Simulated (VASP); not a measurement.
# CuO (C2/c) in VASP: notebook

The runs below take CuO through single point, with PBE+U.

All numbers are computed with VASP 6.6.1; they aren't measurements. Logs are shortened: lines on timing, memory, paths and dates and some standing lists are left out, and cuts for length are marked.

**1. The cell of the first run**

Symmetry: C2/c, No. 15, monoclinic system. Conventional cell: a = 4.683 Å, b = 3.429 Å, c = 5.130 Å, α = 90.00°, β = 99.31°, γ = 90.00°. Within 2.6 Å of Cu (site symmetry -1) lie 4 O at 1.94 to 1.97 Å. Within 2.7 Å of O (site symmetry 2) lie 4 Cu at 1.94 to 1.97 Å and 2 O at 2.61 Å.

**2. Single point, PBE+U, collinear spin**

INCAR reads:

```
PREC = Accurate
ENCUT = 520
EDIFF = 1E-6
ISMEAR = -1
SIGMA = 0.1
LREAL = False
LASPH = True
NELM = 150
ALGO = Normal
ISIF = 2
LWAVE = False
LCHARG = False
ISPIN = 2
MAGMOM = 1 1 0 0
LORBIT = 11
LMAXMIX = 4
LDAU = True
LDAUTYPE = 2
LDAUL = 2 -1
LDAUU = 6.1 0
LDAUJ = 0 0
LDAUPRINT = 1
GGA = PE
NBANDS = 29
```

KPOINTS reads:

```
regular mesh
0
Gamma
  8 8 5
```

POSCAR reads:

```
CuO
1.0
    2.3416000000     -1.7144000000      0.0000000000
    2.3416000000      1.7144000000      0.0000000000
   -0.8297400000      0.0000000000      5.0621500000
Cu O
2 2
Direct
    0.0000000000      0.5000000000      0.0000000000
    0.5000000000      0.0000000000      0.5000000000
    0.5719000000      0.4281000000      0.2500000000
    0.4281000000      0.5719000000      0.7500000000
```

Potentials or basis: VASP PAW PBE potentials, release 64 (Cu, O).

Command:

```sh
> cat potpaw_PBE.64/Cu/POTCAR potpaw_PBE.64/O/POTCAR > POTCAR
> mpirun -np 1 vasp_std > vasp.out
```

OUTCAR:

```text
PREC = Accurate
   ENCUT = 520
   EDIFF = 1E-6
   ISMEAR = -1
   LREAL = False
   LASPH = True
   NELM = 150
   ISIF = 2
   ISPIN = 2
   LORBIT = 11
   GGA = PE

 ion  position               nearest neighbor table
   1  0.000  0.500  0.000-   3 1.94   4 1.94   4 1.97   3 1.97
   2  0.500  0.000  0.500-   4 1.94   3 1.94   4 1.97   3 1.97
   3  0.572  0.428  0.250-   2 1.94   1 1.94   2 1.97   1 1.97
   4  0.428  0.572  0.750-   1 1.94   2 1.94   2 1.97   1 1.97

  LATTYP: Found a base centered monoclinic cell.
 ALAT       =     4.6832000000
 B/A-ratio  =     0.7321489580
 C/A-ratio  =     1.0953409799
 COS(beta)  =    -0.1617521216

  Lattice vectors:

 A1 = (   2.3416000000,  -1.7144000000,   0.0000000000)
 A2 = (   2.3416000000,   1.7144000000,   0.0000000000)
 A3 = (  -0.8297400000,   0.0000000000,   5.0621500000)

Analysis of symmetry for initial positions (statically):
=====================================================================
 Subroutine PRICEL returns:
 Original cell was already a primitive cell.

 Routine SETGRP: Setting up the symmetry group for a
 base centered monoclinic supercell.

 Subroutine GETGRP returns: Found  4 space group operations
 (whereof  2 operations were pure point group operations)
 out of a pool of  4 trial point group operations.

The static configuration has the point symmetry S_2 .
 The point group associated with its full space group is C_2h.

Analysis of symmetry for dynamics (positions and initial velocities):
=====================================================================
 Subroutine PRICEL returns:
 Original cell was already a primitive cell.

 Routine SETGRP: Setting up the symmetry group for a
 base centered monoclinic supercell.

 Subroutine GETGRP returns: Found  4 space group operations
 (whereof  2 operations were pure point group operations)
 out of a pool of  4 trial point group operations.

The dynamic configuration has the point symmetry S_2 .
 The point group associated with its full space group is C_2h.

Analysis of structural, dynamic, and magnetic symmetry:
=====================================================================
 Subroutine PRICEL returns:
 Original cell was already a primitive cell.

 Routine SETGRP: Setting up the symmetry group for a
 base centered monoclinic supercell.

 Subroutine GETGRP returns: Found  4 space group operations
 (whereof  2 operations were pure point group operations)
 out of a pool of  4 trial point group operations.

The overall configuration has the point symmetry S_2 .
 The point group associated with its full space group is C_2h.

 Subroutine INISYM returns: Found  4 space group operations
 (whereof  2 operations are pure point group operations),
 and found     1 'primitive' translations

----------------------------------------------------------------------------------------

                                     Primitive cell

  volume of cell :      40.6434

  direct lattice vectors                    reciprocal lattice vectors
     2.341600000 -1.714400000  0.000000000     0.213529211 -0.291647224  0.034999699
     2.341600000  1.714400000  0.000000000     0.213529211  0.291647224  0.034999699
    -0.829740000  0.000000000  5.062150000     0.000000000  0.000000000  0.197544522

[... 138 lines left out ...]
 -0.0052 -0.0259  0.0009  1.0120 -0.0105
  0.0011  0.0083 -0.0011 -0.0105  0.9812

spin component  2

  0.9583 -0.0385  0.0100  0.0482 -0.0150
 -0.0385  0.7776  0.0069  0.2738 -0.0825
  0.0100  0.0069  0.9754 -0.0096  0.0017
  0.0482  0.2738 -0.0096  0.5884  0.1164
 -0.0150 -0.0825  0.0017  0.1164  0.9375

 occupancies and eigenvectors

  o =  0.3513  v =  0.0000  0.0000  0.0000  0.0000  0.0000  0.1042  0.5607 -0.0206 -0.7861  0.2377      0.0000  0.0000  0.0000  0.0000  0.0000  0.0000  0.0000  0.0000  0.0000  0.0000
  o =  0.9594  v =  0.0000  0.0000  0.0000  0.0000  0.0000  0.8523  0.1291 -0.4620  0.1934 -0.0784      0.0000  0.0000  0.0000  0.0000  0.0000  0.0000  0.0000  0.0000  0.0000  0.0000
  o =  0.9661  v =  0.8604  0.1210 -0.4649  0.1622 -0.0506  0.0000  0.0000  0.0000  0.0000  0.0000      0.0000  0.0000  0.0000  0.0000  0.0000  0.0000  0.0000  0.0000  0.0000  0.0000
  o =  0.9726  v =  0.0000  0.0000  0.0000  0.0000  0.0000 -0.0995  0.0687 -0.1070 -0.2500 -0.9547      0.0000  0.0000  0.0000  0.0000  0.0000  0.0000  0.0000  0.0000  0.0000  0.0000
  o =  0.9730  v =  0.0000  0.0000  0.0000  0.0000  0.0000  0.0968 -0.7969 -0.2779 -0.5182  0.0994      0.0000  0.0000  0.0000  0.0000  0.0000  0.0000  0.0000  0.0000  0.0000  0.0000
  o =  0.9769  v =  0.0830 -0.7951 -0.2526 -0.5180  0.1698  0.0000  0.0000  0.0000  0.0000  0.0000      0.0000  0.0000  0.0000  0.0000  0.0000  0.0000  0.0000  0.0000  0.0000  0.0000
  o =  0.9778  v = -0.0912  0.0232 -0.1584 -0.2817 -0.9417  0.0000  0.0000  0.0000  0.0000  0.0000      0.0000  0.0000  0.0000  0.0000  0.0000  0.0000  0.0000  0.0000  0.0000  0.0000
  o =  0.9810  v =  0.0000  0.0000  0.0000  0.0000  0.0000 -0.4935  0.1711 -0.8352  0.1169  0.1267      0.0000  0.0000  0.0000  0.0000  0.0000  0.0000  0.0000  0.0000  0.0000  0.0000
  o =  0.9831  v = -0.4892  0.1581 -0.8335  0.1348  0.1511  0.0000  0.0000  0.0000  0.0000  0.0000      0.0000  0.0000  0.0000  0.0000  0.0000  0.0000  0.0000  0.0000  0.0000  0.0000
  o =  1.0349  v = -0.0722 -0.5724  0.0158  0.7796 -0.2430  0.0000  0.0000  0.0000  0.0000  0.0000      0.0000  0.0000  0.0000  0.0000  0.0000  0.0000  0.0000  0.0000  0.0000  0.0000

atom =   2  type =  1  l = 2

 onsite density matrix

spin component  1

  0.9707  0.0008 -0.0068  0.0052 -0.0011
  0.0008  0.9959  0.0007  0.0259 -0.0083
 -0.0068  0.0007  0.9789  0.0009 -0.0011
  0.0052  0.0259  0.0009  1.0120 -0.0105
 -0.0011 -0.0083 -0.0011 -0.0105  0.9812

spin component  2

  0.9583 -0.0385 -0.0100 -0.0482  0.0150
 -0.0385  0.7776 -0.0069 -0.2738  0.0825
 -0.0100 -0.0069  0.9754 -0.0096  0.0017
 -0.0482 -0.2738 -0.0096  0.5884  0.1164
  0.0150  0.0825  0.0017  0.1164  0.9375

 occupancies and eigenvectors

  o =  0.3513  v =  0.0000  0.0000  0.0000  0.0000  0.0000 -0.1042 -0.5607 -0.0206 -0.7861  0.2377      0.0000  0.0000  0.0000  0.0000  0.0000  0.0000  0.0000  0.0000  0.0000  0.0000
  o =  0.9594  v =  0.0000  0.0000  0.0000  0.0000  0.0000 -0.8523 -0.1291 -0.4620  0.1934 -0.0784      0.0000  0.0000  0.0000  0.0000  0.0000  0.0000  0.0000  0.0000  0.0000  0.0000
  o =  0.9661  v =  0.8604  0.1210  0.4649 -0.1622  0.0506  0.0000  0.0000  0.0000  0.0000  0.0000      0.0000  0.0000  0.0000  0.0000  0.0000  0.0000  0.0000  0.0000  0.0000  0.0000
  o =  0.9726  v =  0.0000  0.0000  0.0000  0.0000  0.0000  0.0995 -0.0687 -0.1070 -0.2500 -0.9547      0.0000  0.0000  0.0000  0.0000  0.0000  0.0000  0.0000  0.0000  0.0000  0.0000
  o =  0.9730  v =  0.0000  0.0000  0.0000  0.0000  0.0000 -0.0968  0.7969 -0.2779 -0.5182  0.0994      0.0000  0.0000  0.0000  0.0000  0.0000  0.0000  0.0000  0.0000  0.0000  0.0000
  o =  0.9769  v = -0.0830  0.7951 -0.2526 -0.5180  0.1698  0.0000  0.0000  0.0000  0.0000  0.0000      0.0000  0.0000  0.0000  0.0000  0.0000  0.0000  0.0000  0.0000  0.0000  0.0000
  o =  0.9778  v =  0.0912 -0.0232 -0.1584 -0.2817 -0.9417  0.0000  0.0000  0.0000  0.0000  0.0000      0.0000  0.0000  0.0000  0.0000  0.0000  0.0000  0.0000  0.0000  0.0000  0.0000
  o =  0.9810  v =  0.0000  0.0000  0.0000  0.0000  0.0000  0.4935 -0.1711 -0.8352  0.1169  0.1267      0.0000  0.0000  0.0000  0.0000  0.0000  0.0000  0.0000  0.0000  0.0000  0.0000
  o =  0.9831  v = -0.4892  0.1581  0.8335 -0.1348 -0.1511  0.0000  0.0000  0.0000  0.0000  0.0000      0.0000  0.0000  0.0000  0.0000  0.0000  0.0000  0.0000  0.0000  0.0000  0.0000
  o =  1.0349  v =  0.0722  0.5724  0.0158  0.7796 -0.2430  0.0000  0.0000  0.0000  0.0000  0.0000      0.0000  0.0000  0.0000  0.0000  0.0000  0.0000  0.0000  0.0000  0.0000  0.0000

 number of electron      34.0000010 magnetization       1.9981872

 Free energy of the ion-electron system (eV)
  ---------------------------------------------------
  ext. energy  EPLUGINS =         0.00000000
  ---------------------------------------------------
  free energy    TOTEN  =       -16.22381139 eV

  energy without entropy =      -16.22258312  energy(sigma->0) =      -16.22319726

 E-fermi :   5.4942     XC(G=0): -11.8232

 val. band max:        5.2267785537   @ k =   0.5000   0.5000   0.0000
 cond. band min:       5.9177832557   @ k =  -0.3750   0.3750   0.0000
 fundamental gap:      0.6910047019
 Fermi energy:         5.4942285819

 spin component 1

 k-point     1 :       0.0000    0.0000    0.0000
  band No.  band energies     occupation
      1     -14.1674      1.00000
      2     -12.7663      1.00000
      3      -3.1690      1.00000
      4      -2.6891      1.00000
      5      -2.3099      1.00000
      6      -0.6430      1.00000
[... 1529 lines left out ...]
     28      25.2650      0.00000
     29      26.6738      0.00000

 [... further k-points ...]
[... 5 lines left out ...]
  --------------------------------------------------------------------------------------
  -------------------------------------------------------------------------------------
  Total        0.6529337      1.0664484      1.2182794      0.0000000      0.0000000      0.4098009
  in kB       25.7388900     42.0397905     48.0250280      0.0000000      0.0000000     16.1545033
  external PRESSURE =      38.6012361 kB  Pullay stress =       0.0000000 kB

 VOLUME and BASIS-vectors are now :
 -----------------------------------------------------------------------------
  energy-cutoff  :      520.00
  volume of cell :       40.64
      direct lattice vectors                 reciprocal lattice vectors
     2.341600000 -1.714400000  0.000000000     0.213529211 -0.291647224  0.034999699
     2.341600000  1.714400000  0.000000000     0.213529211  0.291647224  0.034999699
    -0.829740000  0.000000000  5.062150000     0.000000000  0.000000000  0.197544522

 POSITION                                       TOTAL-FORCE (eV/Angst)
 -----------------------------------------------------------------------------------
      1.17080      0.85720      0.00000         0.000000      0.000000      0.000000
      0.75593     -0.85720      2.53107         0.000000     -0.000000      0.000000
      2.13417     -0.24653      1.26554        -0.000000     -0.126546      0.000000
      1.71930      0.24653      3.79661         0.000000      0.126546      0.000000
 -----------------------------------------------------------------------------------
    total drift:                                0.000000      0.000000     -0.000000

  FREE ENERGIE OF THE ION-ELECTRON SYSTEM (eV)
  ---------------------------------------------------
  free  energy   TOTEN  =       -16.2238113912 eV

  energy  without entropy=      -16.2225831201  energy(sigma->0) =      -16.22319726

 total charge

# of ion       s       p       d       tot
------------------------------------------
    1        0.379   0.396   9.154   9.930
    2        0.379   0.396   9.154   9.930
    3        1.555   3.453   0.000   5.009
    4        1.555   3.453   0.000   5.009
--------------------------------------------------
tot          3.869   7.699  18.309  29.877

 magnetization (x)

# of ion       s       p       d       tot
------------------------------------------
    1       -0.002   0.003   0.701   0.702
    2       -0.002   0.003   0.701   0.702
    3        0.018   0.245   0.000   0.263
    4        0.018   0.245   0.000   0.263
--------------------------------------------------
tot          0.032   0.495   1.403   1.930
```

Wall time 2.1 min (1 thread of Oxide Virtual Turin-like, shared host); peak memory 0.25 GiB.

Results:

```
Free energy                                           : -16.2238 eV
Pressure                                              : 3.9 GPa
Largest force                                         : 0.127 eV/Å
Band gap on the k mesh                                : 0.69 eV (least direct gap 0.74 eV)
Net moment                                            : 2.00 μB per cell
Site moments                                          : Cu +0.70; O +0.26 μB
Valence electrons inside the program's atomic spheres : Cu 9.93; O 5.01
```

Forces on the atoms (eV/Å):
```
Cu   0.000  0.000  0.000
Cu   0.000  0.000  0.000
O    0.000 -0.127  0.000
O    0.000  0.127  0.000
```

Eigenvalues of the final occupation matrices:
| site | spin | trace | eigenvalues |
| --- | --- | --- | --- |
| site 1 d | 1 | 4.94 | 0.97 0.98 0.98 0.98 1.03 |
| site 1 d | 2 | 4.24 | 0.35 0.96 0.97 0.97 0.98 |
| site 2 d | 1 | 4.94 | 0.97 0.98 0.98 0.98 1.03 |
| site 2 d | 2 | 4.24 | 0.35 0.96 0.97 0.97 0.98 |

Caveat: the cell stands under pressure; semilocal functionals underestimate gaps, and a narrow one can read as zero. A k mesh can miss the band edges.

**3. Single point, PBE+U, collinear spin**

INCAR reads:

```
  PREC = Accurate
  ENCUT = 520
  EDIFF = 1E-7
  ISMEAR = -1
  SIGMA = 0.1
  LREAL = F
  LASPH = T
  NELM = 150
  ALGO = Normal
  ISIF = 2
  LWAVE = F
  LCHARG = F
  ISPIN = 2
  MAGMOM = 0.1 0.1 0 0
  LORBIT = 11
  LMAXMIX = 4
  LDAU = T
  LDAUTYPE = 2
  LDAUL = 2 -1
  LDAUU = 6.1 0
  LDAUJ = 0 0
  LDAUPRINT = 1
  GGA = PE
  NBANDS = 29
```

KPOINTS reads:

```
Automatic mesh
0
Gamma
  8 8 5
```

POSCAR is that of step 2.

Potentials or basis: VASP PAW PBE potentials, release 64 (Cu, O).

Command:

```sh
> cat potpaw_PBE.64/Cu/POTCAR potpaw_PBE.64/O/POTCAR > POTCAR
> mpirun -np 1 vasp_std > vasp.out
```

OUTCAR:

```text
PREC = Accurate
   ENCUT = 520
   EDIFF = 1E-7
   ISMEAR = -1
   LREAL = F
   LASPH = T
   NELM = 150
   ISIF = 2
   ISPIN = 2
   LORBIT = 11
   GGA = PE

 ion  position               nearest neighbor table
   1  0.000  0.500  0.000-   3 1.94   4 1.94   4 1.97   3 1.97
   2  0.500  0.000  0.500-   4 1.94   3 1.94   4 1.97   3 1.97
   3  0.572  0.428  0.250-   2 1.94   1 1.94   2 1.97   1 1.97
   4  0.428  0.572  0.750-   1 1.94   2 1.94   2 1.97   1 1.97

  LATTYP: Found a base centered monoclinic cell.
 ALAT       =     4.6832000000
 B/A-ratio  =     0.7321489580
 C/A-ratio  =     1.0953409799
 COS(beta)  =    -0.1617521216

  Lattice vectors:

 A1 = (   2.3416000000,  -1.7144000000,   0.0000000000)
 A2 = (   2.3416000000,   1.7144000000,   0.0000000000)
 A3 = (  -0.8297400000,   0.0000000000,   5.0621500000)

Analysis of symmetry for initial positions (statically):
=====================================================================
 Subroutine PRICEL returns:
 Original cell was already a primitive cell.

 Routine SETGRP: Setting up the symmetry group for a
 base centered monoclinic supercell.

 Subroutine GETGRP returns: Found  4 space group operations
 (whereof  2 operations were pure point group operations)
 out of a pool of  4 trial point group operations.

The static configuration has the point symmetry S_2 .
 The point group associated with its full space group is C_2h.

Analysis of symmetry for dynamics (positions and initial velocities):
=====================================================================
 Subroutine PRICEL returns:
 Original cell was already a primitive cell.

 Routine SETGRP: Setting up the symmetry group for a
 base centered monoclinic supercell.

 Subroutine GETGRP returns: Found  4 space group operations
 (whereof  2 operations were pure point group operations)
[... 229 lines left out ...]
  o =  0.9781  v = -0.4696  0.1946  0.8445 -0.1544 -0.0679  0.0000  0.0000  0.0000  0.0000  0.0000      0.0000  0.0000  0.0000  0.0000  0.0000  0.0000  0.0000  0.0000  0.0000  0.0000
  o =  0.9781  v =  0.0000  0.0000  0.0000  0.0000  0.0000 -0.4696  0.1946  0.8445 -0.1543 -0.0679      0.0000  0.0000  0.0000  0.0000  0.0000  0.0000  0.0000  0.0000  0.0000  0.0000

 number of electron      34.0000010 magnetization       0.0000236

 Free energy of the ion-electron system (eV)
  ---------------------------------------------------
  ext. energy  EPLUGINS =         0.00000000
  ---------------------------------------------------
  free energy    TOTEN  =       -15.63373913 eV

  energy without entropy =      -15.56880976  energy(sigma->0) =      -15.60127445

 E-fermi :   5.0975     XC(G=0): -11.8067

 val. band max:        5.0819279846   @ k =   0.5000   0.5000   0.4000
 cond. band min:       5.1062028598   @ k =  -0.3750   0.3750   0.4000
 fundamental gap:      0.0242748751
 Fermi energy:         5.0974872240

 spin component 1

 k-point     1 :       0.0000    0.0000    0.0000
  band No.  band energies     occupation
      1     -14.4509      1.00000
      2     -13.1016      1.00000
      3      -2.9838      1.00000
      4      -0.6461      1.00000
      5      -0.3451      1.00000
      6       0.5899      1.00000
[... 1529 lines left out ...]
     28      25.2738      0.00000
     29      26.6423      0.00000

 [... further k-points ...]
[... 5 lines left out ...]
  --------------------------------------------------------------------------------------
  -------------------------------------------------------------------------------------
  Total        0.4846344      0.9027577      0.3907176      0.0000000      0.0000000      0.1275436
  in kB       19.1044683     35.5870428     15.4022336      0.0000000      0.0000000      5.0278167
  external PRESSURE =      23.3645816 kB  Pullay stress =       0.0000000 kB

 VOLUME and BASIS-vectors are now :
 -----------------------------------------------------------------------------
  energy-cutoff  :      520.00
  volume of cell :       40.64
      direct lattice vectors                 reciprocal lattice vectors
     2.341600000 -1.714400000  0.000000000     0.213529211 -0.291647224  0.034999699
     2.341600000  1.714400000  0.000000000     0.213529211  0.291647224  0.034999699
    -0.829740000  0.000000000  5.062150000     0.000000000  0.000000000  0.197544522

 POSITION                                       TOTAL-FORCE (eV/Angst)
 -----------------------------------------------------------------------------------
      1.17080      0.85720      0.00000         0.000000     -0.000000      0.000000
      0.75593     -0.85720      2.53107         0.000000     -0.000000      0.000000
      2.13417     -0.24653      1.26554        -0.000000      0.050964      0.000000
      1.71930      0.24653      3.79661        -0.000000     -0.050964      0.000000
 -----------------------------------------------------------------------------------
    total drift:                                0.000000      0.000000     -0.000000

  FREE ENERGIE OF THE ION-ELECTRON SYSTEM (eV)
  ---------------------------------------------------
  free  energy   TOTEN  =       -15.6337391305 eV

  energy  without entropy=      -15.5688097627  energy(sigma->0) =      -15.60127445

 total charge

# of ion       s       p       d       tot
------------------------------------------
    1        0.361   0.374   9.311  10.046
    2        0.361   0.374   9.311  10.046
    3        1.576   3.368   0.000   4.944
    4        1.576   3.368   0.000   4.944
--------------------------------------------------
tot          3.874   7.485  18.622  29.981

 magnetization (x)

# of ion       s       p       d       tot
------------------------------------------
    1        0.000   0.000   0.000   0.000
    2        0.000   0.000   0.000   0.000
    3        0.000   0.000   0.000   0.000
    4        0.000   0.000   0.000   0.000
--------------------------------------------------
tot          0.000   0.000   0.000   0.000
```

stdout:

```text
POSCAR found type information on POSCAR CuO
 POSCAR found :  2 types and       4 ions
 scaLAPACK will be used
 LDA part: xc-table for (Slater+PW92), standard interpolation
 POSCAR, INCAR and KPOINTS ok, starting setup
 FFT: planning ... GRIDC
 FFT: planning ... GRID_SOFT
 FFT: planning ... GRID
 WAVECAR not read
 entering main loop
```

Run time: 2.8 min. Hardware: 1 thread of Oxide Virtual Turin-like, shared host; peak memory 0.25 GiB.

Results:

```yaml
Free_energy: -15.6337 eV
Pressure: 2.3 GPa
Largest_force: 0.051 eV/Å
Band_gap_on_the_k_mesh: zero (filled and empty bands overlap)
Net_moment: 0.00 μB per cell
Valence_electrons_inside_the_program's_atomic_spheres: Cu 10.05; O 4.94
```

Forces on the atoms (eV/Å):
```
Cu   0.000  0.000  0.000
Cu   0.000  0.000  0.000
O    0.000  0.051  0.000
O    0.000 -0.051  0.000
```

Eigenvalues of the final occupation matrices:
| site | spin | trace | eigenvalues |
| --- | --- | --- | --- |
| site 1 d | 1 | 4.67 | 0.80 0.95 0.97 0.97 0.98 |
| site 1 d | 2 | 4.67 | 0.80 0.95 0.97 0.97 0.98 |
| site 2 d | 1 | 4.67 | 0.80 0.95 0.97 0.97 0.98 |
| site 2 d | 2 | 4.67 | 0.80 0.95 0.97 0.97 0.98 |

The gap in the log of VASP goes by the Fermi energy; the results here count the filled bands.